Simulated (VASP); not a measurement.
RbAg4:

```
Rb Ag
1.0
     4.94943    0.00000    0.00000
     0.00000    4.94943    0.00000
     0.00000    0.00000    4.94943
Rb Ag
1 4
Direct
  0.50000 0.50000 0.50000
  0.00000 0.50000 0.50000
  0.50000 0.00000 0.50000
  0.50000 0.50000 0.00000
  0.00000 0.00000 0.00000
```

The cell was generated, and may not be a known phase.

| Property | Result |
| --- | --- |
| Program | VASP 6.6.1 |
| Task | relaxation of cell and atoms |
| Functional | PBE |
| Potentials or basis | VASP PAW PBE potentials, release 64 (Rb_sv, Ag) |
| Cutoff | 500 eV |
| k mesh | 3 × 3 × 3 |
| Occupations | gaussian, width 0.2 eV |
| Spin | no spin polarisation |

At the start: pressure 13.7 GPa; volume 24.25 Å³/atom.

**Question.** How do energy, volume and symmetry change on relaxing?

**Answer.** Over 5 steps the energy falls by 405.1 meV/atom and the volume is 41.17 Å³/atom (+69.8 %); space group Pm-3m (No. 221, to 0.1 Å) before and after.

The path:
```tsv
step	energy change (eV)	largest force (eV/Å)	pressure (GPa)	volume (Å³)
1	0.0000	0.0000	13.69	121.25
2	-1.7361	0.0000	2.87	161.38
3	-1.9516	0.0000	1.20	178.99
4	-2.0043	0.0000	-0.42	217.97
5	-2.0254	0.0000	-0.12	205.86
```

Final structure:
```
CELL_PARAMETERS angstrom
5.90459 0.00000 0.00000
0.00000 5.90459 0.00000
0.00000 0.00000 5.90459
ATOMIC_POSITIONS crystal
Rb 0.50000 0.50000 0.50000
Ag 0.00000 0.50000 0.50000
Ag 0.50000 0.00000 0.50000
Ag 0.50000 0.50000 0.00000
Ag 0.00000 0.00000 0.00000
```

Caveat: the k points lie up to 0.35 Å⁻¹ apart in the final cell, too coarse for converged energies and pressures of a metal; the volume moved by over 15 % at a fixed basis, so the end points are rough.

Run time: the PBE cell relaxation behind this (5 atoms in its input) took 2.5 min (wall time) on one MPI rank of Intel Xeon 8481C. Command: `mpirun -np 1 vasp_std > vasp.out`. The host was shared with other jobs, which can slow a run.
